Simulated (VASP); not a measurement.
# InGa3P4 (Amm2) in VASP: notebook

Aim: see how the results for InGa3P4 move with the level of theory and the settings. Levels: PBE, r2SCAN. Tasks: single point.

Everything below comes from runs of VASP 6.6.1. Logs are shortened: lines on timing, memory, paths and dates and some standing lists are left out, and cuts for length are marked.

## 1. The cell of the first run

Symmetry: Amm2, No. 38, orthorhombic system. Conventional cell: a = 4.012 Å, b = 8.032 Å, c = 11.368 Å, α = 90.00°, β = 90.00°, γ = 90.00°. Ga (site symmetry mm2) has 4 P at 2.43 to 2.46 Å within 3.2 Å. Ga (site symmetry m) has 4 P at 2.39 to 2.46 Å within 3.2 Å. In (site symmetry mm2) has 4 P at 2.53 to 2.55 Å within 3.3 Å. P (site symmetry mm2) has 4 Ga at 2.46 Å within 3.2 Å. P (site symmetry m) has 3 Ga at 2.43 Å and 1 In at 2.55 Å within 3.2 Å. Within 3.2 Å of P (site symmetry mm2) lie 2 Ga at 2.39 Å and 2 In at 2.53 Å.

## 2. Single point, PBE (22.89 Å³/atom)

INCAR reads:

```
PREC     = Accurate       # precision mode
ENCUT    = 520            # plane-wave cutoff, eV
EDIFF    = 1E-6           # SCF threshold, eV
ISMEAR   = 0              # smearing method
SIGMA    = 0.01           # smearing width, eV
LREAL    = False          # projectors in reciprocal space
LASPH    = True           # aspherical terms in the spheres
NELM     = 80             # most SCF steps
ALGO     = Normal         # electronic algorithm
ISIF     = 2              # what is computed and relaxed
LWAVE    = False          # write WAVECAR
LCHARG   = True           # write CHGCAR
GGA      = PE             # functional
LELF     = True           # ELF
LVHAR    = True         
NBANDS   = 46             # bands
```

KPOINTS reads:

```
Automatic mesh
0
Gamma
  6 4 4
```

POSCAR reads:

```
InGa3P4
1.0
    4.0117732747      0.0000000000      0.0000000000
    0.0000000000      4.0160860066      5.6839211408
    0.0000000000     -4.0160860066      5.6839211408
Ga In P
3 1 4
Direct
    0.0000000000     -0.0003174584     -0.0003174584
    0.5000000000     -0.0000952197      0.5003339615
    0.5000000000      0.5003339615     -0.0000952197
    0.0000000000      0.4994050850      0.4994050850
    0.5000000000      0.1250567402      0.1250567402
    0.0000000000      0.1099787435      0.6299117368
    0.0000000000      0.6299117368      0.1099787435
    0.5000000000      0.6357264111      0.6357264111
```

Potentials or basis: VASP PAW PBE potentials, release 64 (Ga_d, In_d, P).

On the command line:

```sh
> cat potpaw_PBE.64/Ga_d/POTCAR potpaw_PBE.64/In_d/POTCAR potpaw_PBE.64/P/POTCAR > POTCAR
> mpirun -np 1 vasp_std > vasp.out
```

OUTCAR:

```text
PREC = Accurate
   ENCUT = 520
   EDIFF = 1E-6
   ISMEAR = 0
   LREAL = False
   LASPH = True
   NELM = 80
   ISIF = 2
   GGA = PE

 ion  position               nearest neighbor table
   1  0.000  1.000  1.000-   6 2.43   7 2.43   5 2.46   5 2.46
   2  0.500  1.000  0.500-   8 2.39   6 2.43   6 2.43   5 2.46
   3  0.500  0.500  1.000-   8 2.39   7 2.43   7 2.43   5 2.46
   4  0.000  0.499  0.499-   8 2.53   8 2.53   6 2.55   7 2.55
   5  0.500  0.125  0.125-   1 2.46   1 2.46   3 2.46   2 2.46
   6  0.000  0.110  0.630-   2 2.43   2 2.43   1 2.43   4 2.55
   7  0.000  0.630  0.110-   3 2.43   3 2.43   1 2.43   4 2.55
   8  0.500  0.636  0.636-   2 2.39   3 2.39   4 2.53   4 2.53

  LATTYP: Found a base centered orthorhombic cell.
 ALAT       =     8.0321720132
 B/A-ratio  =     1.4152886994
 C/A-ratio  =     0.4994630678

  Lattice vectors:

 A1 = (   0.0000000000,   4.0160860066,  -5.6839211408)
 A2 = (   0.0000000000,   4.0160860066,   5.6839211408)
 A3 = (   4.0117732747,   0.0000000000,   0.0000000000)

Analysis of symmetry for initial positions (statically):
=====================================================================
 Subroutine PRICEL returns:
 Original cell was already a primitive cell.

 Routine SETGRP: Setting up the symmetry group for a
 base centered orthorhombic supercell.

 Subroutine GETGRP returns: Found  4 space group operations
 (whereof  4 operations were pure point group operations)
 out of a pool of  8 trial point group operations.

The static configuration has the point symmetry C_2v.

Analysis of symmetry for dynamics (positions and initial velocities):
=====================================================================
 Subroutine PRICEL returns:
 Original cell was already a primitive cell.

 Routine SETGRP: Setting up the symmetry group for a
 base centered orthorhombic supercell.

 Subroutine GETGRP returns: Found  4 space group operations
 (whereof  4 operations were pure point group operations)
 out of a pool of  8 trial point group operations.

The dynamic configuration has the point symmetry C_2v.

 Subroutine INISYM returns: Found  4 space group operations
 (whereof  4 operations are pure point group operations),
 and found     1 'primitive' translations

----------------------------------------------------------------------------------------

                                     Primitive cell

  volume of cell :     183.1544

  direct lattice vectors                    reciprocal lattice vectors
     4.011773275  0.000000000  0.000000000     0.249266330  0.000000000  0.000000000
     0.000000000  4.016086007  5.683921141     0.000000000  0.124499326  0.087967441
     0.000000000 -4.016086007  5.683921141     0.000000000 -0.124499326  0.087967441

  length of vectors
     4.011773275  6.959590961  6.959590961     0.249266330  0.152441310  0.152441310

  position of ions in fractional coordinates (direct lattice)
     0.000000000  0.999682542  0.999682542
     0.500000000  0.999904780  0.500333961
     0.500000000  0.500333961  0.999904780
     0.000000000  0.499405085  0.499405085
     0.500000000  0.125056740  0.125056740
     0.000000000  0.109978744  0.629911737
     0.000000000  0.629911737  0.109978744
     0.500000000  0.635726411  0.635726411

  ion indices of the primitive-cell ions
   primitive index   ion index
                 1           1
                 2           2
                 3           3
                 4           4
                 5           5
                 6           6
                 7           7
                 8           8

----------------------------------------------------------------------------------------

 KPOINTS: Automatic mesh

Automatic generation of k-mesh.
 Grid dimensions read from file:
 generate k-points for:    6    4    4

 Generating k-lattice:

  Cartesian coordinates                     Fractional coordinates (reciprocal lattice)
     0.041544388  0.000000000  0.000000000     0.166666667  0.000000000  0.000000000
     0.000000000  0.031124831  0.021991860     0.000000000  0.250000000  0.000000000
     0.000000000 -0.031124831  0.021991860     0.000000000  0.000000000  0.250000000

  Length of vectors
     0.041544388  0.038110327  0.038110327

  Shift w.r.t. Gamma in fractional coordinates (k-lattice)
     0.000000000  0.000000000  0.000000000

 Subroutine IBZKPT returns following result:
 ===========================================

 Found     28 irreducible k-points:

 Following reciprocal coordinates:
            Coordinates               Weight
  0.000000  0.000000  0.000000      1.000000
  0.166667  0.000000  0.000000      2.000000
  0.333333  0.000000  0.000000      2.000000
  0.500000  0.000000  0.000000      1.000000
  0.000000  0.250000  0.000000      4.000000
  0.166667  0.250000  0.000000      8.000000
[... 16 lines left out ...]
  0.333333 -0.250000  0.250000      4.000000
  0.500000 -0.250000  0.250000      2.000000
 [... further k-points ...]
   k-points           NKPTS =     28   k-points in BZ     NKDIM =     28   number of bands    NBANDS=     46
   number of dos      NEDOS =    301   number of ions     NIONS =      8
   total plane-waves  NPLWV =  87480
   dimension x,y,z NGX =    30 NGY =   54 NGZ =   54
   dimension x,y,z NGXF=    60 NGYF=  108 NGZF=  108
   ions per type =               3   1   4
   NGX,Y,Z   is equivalent  to a cutoff of  12.43, 12.90, 12.90 a.u.
   NGXF,Y,Z  is equivalent  to a cutoff of  24.86, 25.80, 25.80 a.u.
 SYSTEM =  unknown system
   PREC   = accura    normal or accurate (medium, high low for compatibility)
   ISTART =      0    job   : 0-new  1-cont  2-samecut
   ICHARG =      2    charge: 1-file 2-atom 10-const
   ISPIN  =      1    spin polarized calculation?
   LNONCOLLINEAR =      F non collinear calculations
   LSORBIT =      F    spin-orbit coupling
   LASPH  =      T    aspherical Exc in radial PAW
   ENCUT  =  520.0 eV  38.22 Ry    6.18 a.u.   7.46 12.94 12.94*2*pi/ulx,y,z
   NELM   =     80;   NELMIN=  2; NELMDL= -5     # of ELM steps
   EDIFF  = 0.1E-05   stopping-criterion for ELM
   LREAL  =      F    real-space projection
   EDIFFG = 0.1E-04   stopping-criterion for IOM
   NSW    =      0    number of steps for IOM
   IBRION =     -1    ionic relax: 0-MD 1-quasi-New 2-CG
   NFREE  =      0    steps in history (QN), initial steepest desc. (CG)
   ISIF   =      2    stress and relaxation
   ISYM   =      2    0-nonsym 1-usesym 2-fastsym
   POTIM  = 0.5000    time-step for ionic-motion
   TEBEG  =    0.0;   TEEND  =   0.0 temperature during run
   PSTRESS=    0.0 pullay stress
   NELECT =      72.0000    total number of electrons
   NUPDOWN=      -1.0000    fix difference up-down
   EMIN   =  10.00;   EMAX   =-10.00  energy-range for DOS
   EFERMI =   0.00;   METHOD = LEGACY
   ISMEAR =     0;   SIGMA  =   0.01  broadening in eV -4-tet -1-fermi 0-gaus
   EFERMI_NEDOS =   21; number of points for ismear=-14 and -15
   IALGO  =     38    algorithm
   IMIX   =      4    mixing-type and parameters
     AMIX     =   0.40;   BMIX     =  1.00
     AMIX_MAG =   1.60;   BMIX_MAG =  1.00
  volume/ion in A,a.u.               =      22.89       154.50
  Fermi-wavevector in a.u.,A,eV,Ry     =   1.199260  2.266272 19.568218  1.438223
  Thomas-Fermi vector in A             =   2.335127
   LORBIT       =      0    0 simple, 1 ext, 2 COOP (PROOUT), +10 PAW based schemes
   GGA     = PE    functional components
   LHFCALC =     F    Hartree Fock is set to
   AEXX    =    0.0000 exact exchange contribution
   IVDW    =     0    specifies the selected vdW correction
   LEPSILON=     F    determine dielectric tensor
   LRPA    =     F    only Hartree local field effects (RPA)
 non-spin polarized calculation
 Gauss-broadening in eV      SIGMA  =   0.01
  energy-cutoff  :      520.00
  volume of cell :      183.15
 maximum number of plane-waves:      4973
 NGX is ok and might be reduce to    30
   NGX = 15   NGY = 25   NGZ = 25

 number of electron      71.9999992 magnetization

 Free energy of the ion-electron system (eV)
  ---------------------------------------------------
  ext. energy  EPLUGINS =         0.00000000
  ---------------------------------------------------
  free energy    TOTEN  =       -35.53394697 eV

  energy without entropy =      -35.53394697  energy(sigma->0) =      -35.53394697

 E-fermi :   4.3159     XC(G=0):  -9.3931

 val. band max:        4.2573062499   @ k =   0.0000   0.0000   0.0000
 cond. band min:       4.9600404706   @ k =   0.0000   0.0000   0.0000
 fundamental gap:      0.7027342207
 Fermi energy:         4.3158804467

 k-point     1 :       0.0000    0.0000    0.0000
  band No.  band energies     occupation
      1     -10.4026      2.00000
      2     -10.3817      2.00000
      3     -10.3703      2.00000
      4     -10.3329      2.00000
      5     -10.3215      2.00000
      6     -10.3121      2.00000
[... 38 lines left out ...]
     45       8.7952      0.00000
     46       8.9091      0.00000

 k-point     2 :       0.1667    0.0000    0.0000
  band No.  band energies     occupation
      1     -10.3970      2.00000
      2     -10.3829      2.00000
      3     -10.3701      2.00000
      4     -10.3384      2.00000
      5     -10.3178      2.00000
      6     -10.3127      2.00000
[... 38 lines left out ...]
     45       8.5905      0.00000
     46       8.8799      0.00000

 k-point     3 :       0.3333    0.0000    0.0000
  band No.  band energies     occupation
      1     -10.3900      2.00000
      2     -10.3872      2.00000
      3     -10.3708      2.00000
      4     -10.3472      2.00000
      5     -10.3154      2.00000
      6     -10.3142      2.00000
[... 1018 lines left out ...]
     45       9.8291      0.00000
     46       9.9352      0.00000

 k-point    24 :       0.5000   -0.2500    0.2500
  band No.  band energies     occupation
      1     -10.3949      2.00000
      2     -10.3932      2.00000
      3     -10.3704      2.00000
      4     -10.3524      2.00000
      5     -10.3171      2.00000
      6     -10.3082      2.00000
[... 38 lines left out ...]
     45      10.1124      0.00000
     46      10.2002      0.00000

 [... further k-points ...]
[... 5 lines left out ...]
  --------------------------------------------------------------------------------------
  -------------------------------------------------------------------------------------
  Total       -2.2790464     -2.3132589     -2.3052530      0.0000000      0.0000000      0.0000000
  in kB      -19.9363813    -20.2356610    -20.1656282      0.0000000      0.0000000      0.0000000
  external PRESSURE =     -20.1125568 kB  Pullay stress =       0.0000000 kB

 VOLUME and BASIS-vectors are now :
 -----------------------------------------------------------------------------
  energy-cutoff  :      520.00
  volume of cell :      183.15
      direct lattice vectors                 reciprocal lattice vectors
     4.011773275  0.000000000  0.000000000     0.249266330  0.000000000  0.000000000
     0.000000000  4.016086007  5.683921141     0.000000000  0.124499326  0.087967441
     0.000000000 -4.016086007  5.683921141     0.000000000 -0.124499326  0.087967441

 POSITION                                       TOTAL-FORCE (eV/Angst)
 -----------------------------------------------------------------------------------
      0.00000      0.00000     11.36423         0.000000      0.000000     -0.023523
      2.00589      2.00632      8.52724         0.000000     -0.037615     -0.000036
      2.00589     -2.00632      8.52724         0.000000      0.037615     -0.000036
      0.00000      0.00000      5.67716         0.000000      0.000000      0.023485
      2.00589      0.00000      1.42163         0.000000      0.000000      0.000275
      0.00000     -2.08810      4.20548         0.000000      0.027048      0.017610
      0.00000      2.08810      4.20548         0.000000     -0.027048      0.017610
      2.00589      0.00000      7.22684         0.000000      0.000000     -0.035385
 -----------------------------------------------------------------------------------
    total drift:                                0.000000     -0.000000     -0.001048

  FREE ENERGIE OF THE ION-ELECTRON SYSTEM (eV)
  ---------------------------------------------------
  free  energy   TOTEN  =       -35.5339469658 eV

  energy  without entropy=      -35.5339469658  energy(sigma->0) =      -35.53394697
```

Run time: 3.6 min. Hardware: 1 thread of Intel Xeon Platinum 8375C at 2.90GHz (Ice Lake), shared host; peak memory 0.39 GiB.

Results:

```yaml
Free_energy: -35.5339 eV
Pressure: -2.0 GPa
Largest_force: 0.038 eV/Å
Band_gap_on_the_k_mesh: 0.70 eV
```

Forces on the atoms (eV/Å):
```
Ga   0.000  0.000 -0.024
Ga   0.000 -0.038  0.000
Ga   0.000  0.038  0.000
In   0.000  0.000  0.023
P    0.000  0.000  0.000
P    0.000  0.027  0.018
P    0.000 -0.027  0.018
P    0.000  0.000 -0.035
```

Caveat: semilocal functionals underestimate gaps, and a narrow one can read as zero; spin-orbit coupling is left out, which moves the levels of the heavy elements. A k mesh can miss the band edges.

## 3. Single point, PBE (23.56 Å³/atom)

This run uses another cell than the first one, of 23.56 Å³/atom.

INCAR reads:

```
SYSTEM = InGa3P4
PREC = Accurate ; ENCUT = 520
EDIFF = 1E-6 ; ISMEAR = 0
SIGMA = 0.01 ; LREAL = .False.
LASPH = .True. ; NELM = 60
ALGO = Normal ; ISIF = 2
LWAVE = .False. ; LCHARG = .True.
GGA = PE ; LELF = .True.
LVHAR = .True. ; NBANDS = 46
```

KPOINTS reads:

```
regular mesh
0
Gamma
  6 4 4
  0 0 0
```

Changes to POSCAR since step 2:

```diff
@@ -2,5 +2,5 @@
 1.0
-    4.0117732747      0.0000000000      0.0000000000
-    0.0000000000      4.0160860066      5.6839211408
-    0.0000000000     -4.0160860066      5.6839211408
+    4.0503503843      0.0000000000      0.0000000000
+    0.0000000000      4.0547045873      5.7385775816
+    0.0000000000     -4.0547045873      5.7385775816
 Ga In P
```

Potentials or basis: VASP PAW PBE potentials, release 64 (Ga_d, In_d, P).

On the command line:

```sh
> cat potpaw_PBE.64/Ga_d/POTCAR potpaw_PBE.64/In_d/POTCAR potpaw_PBE.64/P/POTCAR > POTCAR
> mpirun -np 1 vasp_std > vasp.out
```

Run time: 3.9 min. Hardware: 1 thread of Intel Xeon Platinum 8375C at 2.90GHz (Ice Lake), shared host; peak memory 0.41 GiB.

It converged, with:

```
Free energy            : -35.4402 eV
Pressure               : -3.6 GPa
Largest force          : 0.068 eV/Å
Band gap on the k mesh : 0.52 eV
```

Forces on the atoms (eV/Å):
```
Ga   0.000  0.000 -0.043
Ga   0.000 -0.068  0.000
Ga   0.000  0.068  0.000
In   0.000  0.000  0.043
P    0.000  0.000  0.000
P    0.000  0.047  0.031
P    0.000 -0.047  0.031
P    0.000  0.000 -0.062
```

Levels at points of the mesh, in eV from the valence-band top:
| k point | band 34 | band 35 | band 36 | band 37 | band 38 | band 39 |
| --- | --- | --- | --- | --- | --- | --- |
| (0.00, 0.00, 0.00) | -0.09 | -0.09 | 0.00 | 0.52 | 1.14 | 1.41 |
| (0.50, 0.00, 0.00) | -2.78 | -1.25 | -0.94 | 2.53 | 3.08 | 4.15 |
| (0.00, 0.50, 0.00) | -0.78 | -0.50 | -0.40 | 1.33 | 1.81 | 2.19 |
| (0.50, 0.50, 0.00) | -1.91 | -1.75 | -1.54 | 2.15 | 2.16 | 2.59 |
| (0.00, 0.50, 0.50) | -1.30 | -1.25 | -0.78 | 2.06 | 2.20 | 2.54 |
| (0.50, 0.50, 0.50) | -1.02 | -0.98 | -0.85 | 1.06 | 1.30 | 1.78 |

Caveat: the cell stands under tension; semilocal functionals underestimate gaps, and a narrow one can read as zero; spin-orbit coupling is left out, which moves the levels of the heavy elements.

(Part 1 of 2 ends here.)
